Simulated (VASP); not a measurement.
Input of a VASP 6.6.1 run:

Contents of POSCAR:

```
Mn3Cu
1.0
    3.4823879964      0.0000000000      0.0000000000
    0.0000000000      3.4823879964      0.0000000000
    0.0000000000      0.0000000000      3.4823879964
Mn Cu
3 1
Direct
    0.0000000000      0.5000000000      0.5000000000
    0.5000000000      0.0000000000      0.5000000000
    0.5000000000      0.5000000000      0.0000000000
    0.0000000000      0.0000000000      0.0000000000
```

Contents of INCAR.step1:

```
ALGO = Normal ; EDIFF = 1E-4
ENCUT = 520 ; GGA = PE
ISMEAR = 0 ; LASPH = T
LCHARG = F ; LREAL = F
LWAVE = T ; NBANDS = 33
NELM = 80 ; PREC = Accurate
SIGMA = 0.1
```

File INCAR.step2:

```
ALGO = Normal ; EDIFF = 1E-6
ENCUT = 520 ; ISIF = 2
ISMEAR = 0 ; ISTART = 1
LASPH = T ; LCHARG = F
LMIXTAU = T ; LREAL = F
LWAVE = F ; METAGGA = R2SCAN
NBANDS = 33 ; NELM = 80
PREC = Accurate ; SIGMA = 0.1
```

File KPOINTS:

```
k-points
0
Gamma
  12 12 12
```

Potentials or basis: VASP PAW PBE potentials, release 64 (Mn_pv, Cu).

Launch:

```console
$ cat potpaw_PBE.64/Mn_pv/POTCAR potpaw_PBE.64/Cu/POTCAR > POTCAR
$ cp INCAR.step1 INCAR
$ mpirun -np 1 vasp_std > vasp.out
$ cp INCAR.step2 INCAR
$ mpirun -np 1 vasp_std > vasp.out
```

Predict the pressure.

2.6 GPa.

Predict the band gap on the k mesh.

zero (bands 25 and 26 overlap by 1.45 eV).

Caveat: the PAW data sets were made with another functional, which shifts forces and pressure a little; the run has no spin polarisation. Spin polarisation is off, so any magnetic state and its effect on volume and gap are missing.

Cost: the r2SCAN single point behind this (4 atoms in its input) needed 7.3 min (wall time) on one MPI rank of Intel Xeon Platinum 8488C (Sapphire Rapids). The host was shared, so the time is rough.
